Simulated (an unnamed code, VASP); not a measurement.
**One calculation of Ta, two programs**

File INCAR:

```
  ALGO = Fast
  EDIFF = 1E-6
  ENCUT = 520
  GGA = CA
  ISIF = 2
  ISMEAR = 0
  LASPH = T
  LCHARG = F
  LREAL = F
  LWAVE = F
  NBANDS = 18
  NELM = 80
  PREC = Accurate
  SIGMA = 0.15
```

The input KPOINTS:

```
k-points
0
Gamma
  18 18 10
```

POSCAR

```
Ta
1.0
   -1.6512800000      1.6512800000      1.6512800000
    1.6512800000     -1.6512800000      1.6512800000
    3.3025600000      3.3025600000      0.0000000000
Ta
2
Direct
    0.0224814120     -0.0224814120      0.0000000000
    0.4775185880      0.5224814120      0.5000000000
```

Input for the unnamed code:

```yaml
crystal:
  lattice:
    - [-1.65128, 1.65128, 1.65128]
    - [1.65128, -1.65128, 1.65128]
    - [3.30256, 3.30256, 0.0]
  atoms:
    - { symbol: Ta, position: [0.022481412, -0.022481412, 0.0] }
    - { symbol: Ta, position: [0.477518588, 0.522481412, 0.5] }
basis:
  ecutwfc: 420
kpoints:
  mp_grid: { grid: [18, 18, 10] }
hamiltonian:
  xc: lda
scf:
  occupations: { method: gaussian, width: 0.15 }
output:
  forces: true
  stress: true
  eigenvalues: true
  write_density: true
  write_potential: true
  elf: true
  volumetric_format: npy
```

Change from the starting cell: mode 4 (89.6 1/cm) frozen in, largest displacement +0.105 Å.

Alike in both runs: task single point; functional LDA; k mesh 18 × 18 × 10; occupations gaussian, width 0.15 eV; no spin polarisation.

|  | VASP | unnamed code |
| --- | --- | --- |
| version | VASP 6.6.1 | unnamed code |
| potentials or method | VASP PAW LDA potentials, release 64 (Ta_pv) | scalar-relativistic, plane waves, PAW |
| plane-wave cutoff (eV) | 520 | 420 |
| valence electrons in the cell | 22 | 26 |

The unnamed code gave:

| Quantity | Value |
| --- | --- |
| gap on the k mesh at the Fermi level (eV) | none |
| pressure (GPa) | -8.5 |
| traceless stress, the component that is largest in VASP (GPa) | 0.17 |
| rms of the force components (eV/Å) | 0.312 |

Problem. What did VASP give for the same quantities?

Solution. gap on the k mesh at the Fermi level (eV): none; pressure (GPa): -7.8; traceless stress, the component that is largest in VASP (GPa): 0.20; rms of the force components (eV/Å): 0.316.

LDA's correlation is that of Perdew and Zunger in VASP and of Perdew and Wang (1992) in the unnamed code. Atom by atom the forces differ by 0.003 eV/Å (rms over components). A gap of «none» marks a metal or a gap that the smearing closes. VASP's potentials hold 22 valence electrons a cell and the unnamed code's 26, so a difference there can come from the potentials and not from the codes.

Spin-orbit coupling is off throughout.

How long it took:

|  | unnamed code | VASP |
| --- | --- | --- |
| wall time | 12 s | not given |
| run on | 2 threads | 1 core |
| processor | Arm Neoverse V1 | Intel Xeon Platinum 8259CL (Skylake/Cascade Lake) |
| launch command | `dft run input.yaml --threads 2 --pin off --max-ram 5120MiB --backend cpu --events-out ev --progress --plain --runs-dir out` | `mpirun -np 1 vasp_std > vasp.out` |

Each time is that of a single run on a host shared with other jobs, which can slow it. A time includes anything else that the run computed. The unnamed code was a development build. These times show the scale of the cost.
